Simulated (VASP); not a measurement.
# FeSi (P2_13) in VASP: notebook

FeSi is run at these levels: PBE; tasks: relaxation of the atoms.

Everything below comes from runs of VASP 6.6.1. Logs are shortened: lines on timing, memory, paths and dates and some standing lists are left out, and cuts for length are marked.

## (1) The cell of the first run

It takes space group P2_13 (No. 198, cubic). Conventional cell: a = 3.987 Å, b = 3.987 Å, c = 3.987 Å, α = 90.00°, β = 90.00°, γ = 90.00°. Within 2.7 Å of Fe (site symmetry 3) lie 7 Si at 2.07 to 2.19 Å and 6 Fe at 2.45 Å. Si (site symmetry 3) has 7 Fe at 2.07 to 2.19 Å and 6 Si at 2.47 Å within 2.7 Å.

## (2) Relaxation of the atoms, PBE (7.92 Å³/atom)

File INCAR:

```
SYSTEM = FeSi
  PREC = Accurate
  ENCUT = 520
  EDIFF = 1E-6
  ISMEAR = 0
  SIGMA = 0.05
  LREAL = .FALSE.
  LASPH = .TRUE.
  NELM = 100
  ALGO = Normal
  ISIF = 2
  LWAVE = .FALSE.
  LCHARG = .FALSE.
  GGA = PE
  IBRION = 2
  NSW = 60
  EDIFFG = -0.01
```

File KPOINTS:

```
Automatic mesh
0
G
  8 8 8
  0 0 0
```

File POSCAR:

```
FeSi
1.0
    3.9867026713      0.0000000000      0.0000000000
    0.0000000000      3.9867026713      0.0000000000
    0.0000000000      0.0000000000      3.9867026713
Fe Si
4 4
Direct
    0.1436780027      0.1436780027      0.1436780027
    0.3563219973      0.8563219973      0.6436780027
    0.6436780027      0.3563219973      0.8563219973
    0.8563219973      0.6436780027      0.3563219973
    0.8442257292      0.8442257292      0.8442257292
    0.6557742708      0.1557742708      0.3442257292
    0.3442257292      0.6557742708      0.1557742708
    0.1557742708      0.3442257292      0.6557742708
```

Potentials or basis: VASP PAW PBE potentials, release 64 (Fe, Si).

The run is started by

```sh
$ cat potpaw_PBE.64/Fe/POTCAR potpaw_PBE.64/Si/POTCAR > POTCAR
$ mpirun -np 1 vasp_std > vasp.out
```

OUTCAR:

```text
SYSTEM = FeSi
   PREC = Accurate
   ENCUT = 520
   EDIFF = 1E-6
   ISMEAR = 0
   LREAL = .FALSE.
   LASPH = .TRUE.
   NELM = 100
   ISIF = 2
   GGA = PE
   IBRION = 2
   NSW = 60
   EDIFFG = -0.01

 ion  position               nearest neighbor table
   1  0.144  0.144  0.144-   5 2.07   6 2.10   7 2.10   8 2.10   7 2.19   8 2.19   6 2.19   3 2.45
                             4 2.45   2 2.45   2 2.45   4 2.45   3 2.45
   2  0.356  0.856  0.644-   6 2.07   5 2.10   7 2.10   8 2.10   7 2.19   8 2.19   5 2.19   1 2.45
                             1 2.45   3 2.45   3 2.45   4 2.45   4 2.45
   3  0.644  0.356  0.856-   7 2.07   6 2.10   5 2.10   8 2.10   8 2.19   6 2.19   5 2.19   1 2.45
                             4 2.45   2 2.45   2 2.45   4 2.45   1 2.45
   4  0.856  0.644  0.356-   8 2.07   6 2.10   7 2.10   5 2.10   6 2.19   5 2.19   7 2.19   1 2.45
                             3 2.45   2 2.45   1 2.45   2 2.45   3 2.45
   5  0.844  0.844  0.844-   1 2.07   2 2.10   3 2.10   4 2.10   3 2.19   4 2.19   2 2.19   6 2.47
                             7 2.47   8 2.47   6 2.47   8 2.47   7 2.47
   6  0.656  0.156  0.344-   2 2.07   1 2.10   3 2.10   4 2.10   3 2.19   4 2.19   1 2.19   8 2.47
                             5 2.47   5 2.47   7 2.47   7 2.47   8 2.47
   7  0.344  0.656  0.156-   3 2.07   2 2.10   1 2.10   4 2.10   4 2.19   2 2.19   1 2.19   8 2.47
                             5 2.47   8 2.47   6 2.47   6 2.47   5 2.47
   8  0.156  0.344  0.656-   4 2.07   2 2.10   3 2.10   1 2.10   2 2.19   1 2.19   3 2.19   7 2.47
                             5 2.47   7 2.47   5 2.47   6 2.47   6 2.47

  LATTYP: Found a simple cubic cell.
 ALAT       =     3.9867026713

  Lattice vectors:

 A1 = (   3.9867026713,   0.0000000000,   0.0000000000)
 A2 = (   0.0000000000,   3.9867026713,   0.0000000000)
 A3 = (   0.0000000000,   0.0000000000,   3.9867026713)

Analysis of symmetry for initial positions (statically):
=====================================================================
 Subroutine PRICEL returns:
 Original cell was already a primitive cell.

 Routine SETGRP: Setting up the symmetry group for a
 simple cubic supercell.

 Subroutine GETGRP returns: Found 12 space group operations
 (whereof  3 operations were pure point group operations)
 out of a pool of 48 trial point group operations.

The static configuration has the point symmetry C_3 .
 The point group associated with its full space group is T   .

Analysis of symmetry for dynamics (positions and initial velocities):
=====================================================================
 Subroutine PRICEL returns:
 Original cell was already a primitive cell.

 Routine SETGRP: Setting up the symmetry group for a
 simple cubic supercell.

 Subroutine GETGRP returns: Found 12 space group operations
 (whereof  3 operations were pure point group operations)
 out of a pool of 48 trial point group operations.

The dynamic configuration has the point symmetry C_3 .
 The point group associated with its full space group is T   .

 Subroutine INISYM returns: Found 12 space group operations
 (whereof  3 operations are pure point group operations),
 and found     1 'primitive' translations

----------------------------------------------------------------------------------------

                                     Primitive cell

  volume of cell :      63.3638

  direct lattice vectors                    reciprocal lattice vectors
     3.986702671  0.000000000  0.000000000     0.250833855  0.000000000  0.000000000
     0.000000000  3.986702671  0.000000000     0.000000000  0.250833855  0.000000000
     0.000000000  0.000000000  3.986702671     0.000000000  0.000000000  0.250833855

  length of vectors
     3.986702671  3.986702671  3.986702671     0.250833855  0.250833855  0.250833855

  position of ions in fractional coordinates (direct lattice)
     0.143678003  0.143678003  0.143678003
     0.356321997  0.856321997  0.643678003
     0.643678003  0.356321997  0.856321997
     0.856321997  0.643678003  0.356321997
     0.844225729  0.844225729  0.844225729
     0.655774271  0.155774271  0.344225729
     0.344225729  0.655774271  0.155774271
     0.155774271  0.344225729  0.655774271

  ion indices of the primitive-cell ions
   primitive index   ion index
                 1           1
                 2           2
                 3           3
                 4           4
                 5           5
                 6           6
                 7           7
                 8           8

----------------------------------------------------------------------------------------

 KPOINTS: Automatic mesh

Automatic generation of k-mesh.
 Grid dimensions read from file:
 generate k-points for:    8    8    8

 Generating k-lattice:

  Cartesian coordinates                     Fractional coordinates (reciprocal lattice)
     0.031354232  0.000000000  0.000000000     0.125000000  0.000000000  0.000000000
     0.000000000  0.031354232  0.000000000     0.000000000  0.125000000  0.000000000
     0.000000000  0.000000000  0.031354232     0.000000000  0.000000000  0.125000000

  Length of vectors
     0.031354232  0.031354232  0.031354232

  Shift w.r.t. Gamma in fractional coordinates (k-lattice)
     0.000000000  0.000000000  0.000000000

 Subroutine IBZKPT returns following result:
 ===========================================

 Found     45 irreducible k-points:

 Following reciprocal coordinates:
            Coordinates               Weight
  0.000000  0.000000  0.000000      1.000000
  0.125000  0.000000  0.000000      6.000000
  0.250000  0.000000  0.000000      6.000000
  0.375000  0.000000  0.000000      6.000000
  0.500000  0.000000  0.000000      3.000000
  0.125000  0.125000  0.000000     12.000000
[... 16 lines left out ...]
  0.250000  0.125000  0.125000     24.000000
  0.375000  0.125000  0.125000     24.000000
 [... further k-points ...]
   k-points           NKPTS =     45   k-points in BZ     NKDIM =     45   number of bands    NBANDS=     29
   number of dos      NEDOS =    301   number of ions     NIONS =      8
   total plane-waves  NPLWV =  27000
   dimension x,y,z NGX =    30 NGY =   30 NGZ =   30
   dimension x,y,z NGXF=    60 NGYF=   60 NGZF=   60
   ions per type =               4   4
   NGX,Y,Z   is equivalent  to a cutoff of  12.51, 12.51, 12.51 a.u.
   NGXF,Y,Z  is equivalent  to a cutoff of  25.02, 25.02, 25.02 a.u.
 SYSTEM =  FeSi
   PREC   = accura    normal or accurate (medium, high low for compatibility)
   ISTART =      0    job   : 0-new  1-cont  2-samecut
   ICHARG =      2    charge: 1-file 2-atom 10-const
   ISPIN  =      1    spin polarized calculation?
   LNONCOLLINEAR =      F non collinear calculations
   LSORBIT =      F    spin-orbit coupling
   LASPH  =      T    aspherical Exc in radial PAW
   ENCUT  =  520.0 eV  38.22 Ry    6.18 a.u.   7.41  7.41  7.41*2*pi/ulx,y,z
   NELM   =    100;   NELMIN=  2; NELMDL= -5     # of ELM steps
   EDIFF  = 0.1E-05   stopping-criterion for ELM
   LREAL  =      F    real-space projection
   EDIFFG = -.1E-01   stopping-criterion for IOM
   NSW    =     60    number of steps for IOM
   IBRION =      2    ionic relax: 0-MD 1-quasi-New 2-CG
   NFREE  =      1    steps in history (QN), initial steepest desc. (CG)
   ISIF   =      2    stress and relaxation
   ISYM   =      2    0-nonsym 1-usesym 2-fastsym
   POTIM  = 0.5000    time-step for ionic-motion
   TEBEG  =    0.0;   TEEND  =   0.0 temperature during run
   PSTRESS=    0.0 pullay stress
   NELECT =      48.0000    total number of electrons
   NUPDOWN=      -1.0000    fix difference up-down
   EMIN   =  10.00;   EMAX   =-10.00  energy-range for DOS
   EFERMI =   0.00;   METHOD = LEGACY
   ISMEAR =     0;   SIGMA  =   0.05  broadening in eV -4-tet -1-fermi 0-gaus
   EFERMI_NEDOS =   21; number of points for ismear=-14 and -15
   IALGO  =     38    algorithm
   IMIX   =      4    mixing-type and parameters
     AMIX     =   0.40;   BMIX     =  1.00
     AMIX_MAG =   1.60;   BMIX_MAG =  1.00
  volume/ion in A,a.u.               =       7.92        53.45
  Fermi-wavevector in a.u.,A,eV,Ry     =   1.492364  2.820159 30.302215  2.227150
  Thomas-Fermi vector in A             =   2.604901
   LORBIT       =      0    0 simple, 1 ext, 2 COOP (PROOUT), +10 PAW based schemes
   GGA     = PE    functional components
   LHFCALC =     F    Hartree Fock is set to
   AEXX    =    0.0000 exact exchange contribution
   IVDW    =     0    specifies the selected vdW correction
   LEPSILON=     F    determine dielectric tensor
   LRPA    =     F    only Hartree local field effects (RPA)
 conjugate gradient relaxation of ions
 non-spin polarized calculation
 Gauss-broadening in eV      SIGMA  =   0.05
  energy-cutoff  :      520.00
  volume of cell :       63.36
 maximum number of plane-waves:      1743
 NGX is ok and might be reduce to    30

--------------------------------------- Ionic step        1  -------------------------------------------

 number of electron      47.9999960 magnetization

 Free energy of the ion-electron system (eV)
  ---------------------------------------------------
  ext. energy  EPLUGINS =         0.00000000
  ---------------------------------------------------
  free energy    TOTEN  =       -50.04495304 eV

  energy without entropy =      -50.04469447  energy(sigma->0) =      -50.04482376

------------------------ aborting loop because EDIFF is reached ----------------------------------------

  FORCE on cell =-STRESS in cart. coord.  units (eV):
  Direction    XX          YY          ZZ          XY          YZ          ZX
  --------------------------------------------------------------------------------------
  -------------------------------------------------------------------------------------
  Total       60.7033815     60.7033815     60.7033815      0.0000000      0.0000000      0.0000000
  in kB     1534.9065005   1534.9065005   1534.9065005      0.0000000      0.0000000      0.0000000
  external PRESSURE =    1534.9065005 kB  Pullay stress =       0.0000000 kB
[... 69 lines left out ...]
  energy  without entropy=      -50.0464249752  energy(sigma->0) =      -50.04664826

--------------------------------------- Ionic step        3  -------------------------------------------

 number of electron      47.9999977 magnetization

 Free energy of the ion-electron system (eV)
  ---------------------------------------------------
  ext. energy  EPLUGINS =         0.00000000
  ---------------------------------------------------
  free energy    TOTEN  =       -50.04917239 eV

  energy without entropy =      -50.04881619  energy(sigma->0) =      -50.04899429

 E-fermi :  14.6824     XC(G=0): -14.5231

 val. band max:       14.6152937749   @ k =   0.5000   0.0000   0.0000
 cond. band min:      14.7618409997   @ k =   0.3750   0.1250   0.1250
 fundamental gap:      0.1465472248
 Fermi energy:        14.6823762044

 k-point     1 :       0.0000    0.0000    0.0000
  band No.  band energies     occupation
      1      -1.4310      2.00000
      2       4.9526      2.00000
      3       4.9526      2.00000
      4       4.9526      2.00000
      5       8.0192      2.00000
      6       8.0192      2.00000
[... 757 lines left out ...]
     28      18.0045      0.00000
     29      18.5712      0.00000

 [... further k-points ...]

------------------------ aborting loop because EDIFF is reached ----------------------------------------

  FORCE on cell =-STRESS in cart. coord.  units (eV):
  Direction    XX          YY          ZZ          XY          YZ          ZX
  --------------------------------------------------------------------------------------
  -------------------------------------------------------------------------------------
  Total       60.5644964     60.5644964     60.5644964     -0.0000000     -0.0000000     -0.0000000
  in kB     1531.3947402   1531.3947402   1531.3947402     -0.0000000     -0.0000000     -0.0000000
  external PRESSURE =    1531.3947402 kB  Pullay stress =       0.0000000 kB
[... 23 lines left out ...]
  FREE ENERGIE OF THE ION-ELECTRON SYSTEM (eV)
  ---------------------------------------------------
  free  energy   TOTEN  =       -50.0491723928 eV

  energy  without entropy=      -50.0488161914  energy(sigma->0) =      -50.04899429

 reached required accuracy - stopping structural energy minimisation
```

It took 1.8 min on 1 thread of Intel Xeon Platinum 8488C (Sapphire Rapids), shared host; peak memory 0.21 GiB.

What came out:

```
Free energy               : -50.0492 eV
Energy gained by relaxing : 0.5 meV/atom
Ionic steps               : 3
Pressure after relaxing   : 153.1 GPa
Band gap on the k mesh    : 0.15 eV (least direct gap 0.20 eV)
```

Forces in eV/Å, atoms in the order of the input:
```
Fe   0.000  0.000  0.000
Fe   0.000  0.000  0.000
Fe   0.000  0.000  0.000
Fe   0.000  0.000  0.000
Si   0.002  0.002  0.002
Si  -0.002 -0.002  0.002
Si   0.002 -0.002 -0.002
Si  -0.002  0.002 -0.002
```

The path:
```tsv
step	energy change (eV)	largest force (eV/Å)	pressure (GPa)
1	0.0000	0.2606	153.49
2	-0.0019	0.1942	152.95
3	-0.0042	0.0027	153.14
```

Final structure:
```
Fe Si
1.0
     3.98670    0.00000    0.00000
     0.00000    3.98670    0.00000
     0.00000    0.00000    3.98670
Fe Si
4 4
Direct
  0.14472 0.14472 0.14472
  0.35528 0.85528 0.64472
  0.64472 0.35528 0.85528
  0.85528 0.64472 0.35528
  0.84459 0.84459 0.84459
  0.65541 0.15541 0.34459
  0.34459 0.65541 0.15541
  0.15541 0.34459 0.65541
```

Levels at points of the mesh, in eV from the valence-band top:
```
           k point  band 21  band 22  band 23  band 24  band 25  band 26  band 27  band 28
(0.00, 0.00, 0.00)    -0.51    -0.51    -0.18    -0.18     1.03     1.03     1.03     4.82
(0.50, 0.00, 0.00)    -0.72    -0.72     0.00     0.00     0.21     0.21     2.52     2.52
(0.50, 0.50, 0.00)    -1.55    -1.55    -0.64    -0.64     0.95     0.95     2.04     2.04
(0.50, 0.50, 0.50)    -1.17    -1.17    -1.17    -1.17     0.74     0.74     0.74     0.74
```

A k mesh can miss the band edges. Spin polarisation is off, so any magnetic state and its effect on volume and gap are missing.

## (3) Relaxation of the atoms, PBE (8.36 Å³/atom)

This run uses another cell than the first one, of 8.36 Å³/atom.

File INCAR:

```
SYSTEM = FeSi
ALGO = Normal
EDIFF = 1E-7
EDIFFG = -0.01
ENCUT = 520
GGA = PE
IBRION = 2
ISIF = 2
ISMEAR = 0
LASPH = .TRUE.
LCHARG = .FALSE.
LREAL = .FALSE.
LWAVE = .FALSE.
NELM = 100
NSW = 60
PREC = Accurate
SIGMA = 0.05
```

File KPOINTS:

```
k-points
0
G
  8 8 8
  0 0 0
```

File POSCAR:

```
FeSi
1.0
    4.0592040118      0.0000000000      0.0000000000
    0.0000000000      4.0592040118      0.0000000000
    0.0000000000      0.0000000000      4.0592040118
Fe Si
4 4
Direct
    0.1427556410      0.1427556410      0.1427556410
    0.3572443590      0.8572443590      0.6427556410
    0.6427556410      0.3572443590      0.8572443590
    0.8572443590      0.6427556410      0.3572443590
    0.8437989359      0.8437989359      0.8437989359
    0.6562010641      0.1562010641      0.3437989359
    0.3437989359      0.6562010641      0.1562010641
    0.1562010641      0.3437989359      0.6562010641
```

Potentials or basis: VASP PAW PBE potentials, release 64 (Fe, Si).

The run is started by

```sh
$ cat potpaw_PBE.64/Fe/POTCAR potpaw_PBE.64/Si/POTCAR > POTCAR
$ mpirun -np 1 vasp_std > vasp.out
```

Run time: 1.9 min. Hardware: 1 thread of Intel Xeon Platinum 8488C (Sapphire Rapids), shared host; peak memory 0.21 GiB.

It converged, with:

```
Free energy               : -52.9620 eV
Energy gained by relaxing : 0.6 meV/atom
Ionic steps               : 3
Pressure after relaxing   : 113.6 GPa
Band gap on the k mesh    : 0.15 eV (least direct gap 0.19 eV)
```

Forces in eV/Å, atoms in the order of the input:
```
Fe  -0.001 -0.001 -0.001
Fe   0.001  0.001 -0.001
Fe  -0.001  0.001  0.001
Fe   0.001 -0.001  0.001
Si   0.001  0.001  0.001
Si  -0.001 -0.001  0.001
Si   0.001 -0.001 -0.001
Si  -0.001  0.001 -0.001
```

Step by step:
```tsv
step	energy change (eV)	largest force (eV/Å)	pressure (GPa)
1	0.0000	0.2463	113.90
2	-0.0035	0.1177	113.42
3	-0.0045	0.0025	113.55
```

Final structure:
```yaml
crystal:
  lattice:
    - [4.05920, 0.00000, 0.00000]
    - [0.00000, 4.05920, 0.00000]
    - [0.00000, 0.00000, 4.05920]
  atoms:
    - { symbol: Fe, position: [0.14391, 0.14391, 0.14391] }
    - { symbol: Fe, position: [0.35609, 0.85609, 0.64391] }
    - { symbol: Fe, position: [0.64391, 0.35609, 0.85609] }
    - { symbol: Fe, position: [0.85609, 0.64391, 0.35609] }
    - { symbol: Si, position: [0.84420, 0.84420, 0.84420] }
    - { symbol: Si, position: [0.65580, 0.15580, 0.34420] }
    - { symbol: Si, position: [0.34420, 0.65580, 0.15580] }
    - { symbol: Si, position: [0.15580, 0.34420, 0.65580] }
```

Levels at points of the mesh, in eV from the valence-band top:
```tsv
k point	band 22	band 23	band 24	band 25	band 26	band 27
(0.00, 0.00, 0.00)	-0.47	-0.15	-0.15	0.96	0.96	0.96
(0.50, 0.00, 0.00)	-0.65	0.00	0.00	0.20	0.20	2.36
(0.50, 0.50, 0.00)	-1.45	-0.58	-0.58	0.88	0.88	1.90
(0.50, 0.50, 0.50)	-1.08	-1.08	-1.08	0.69	0.69	0.69
```
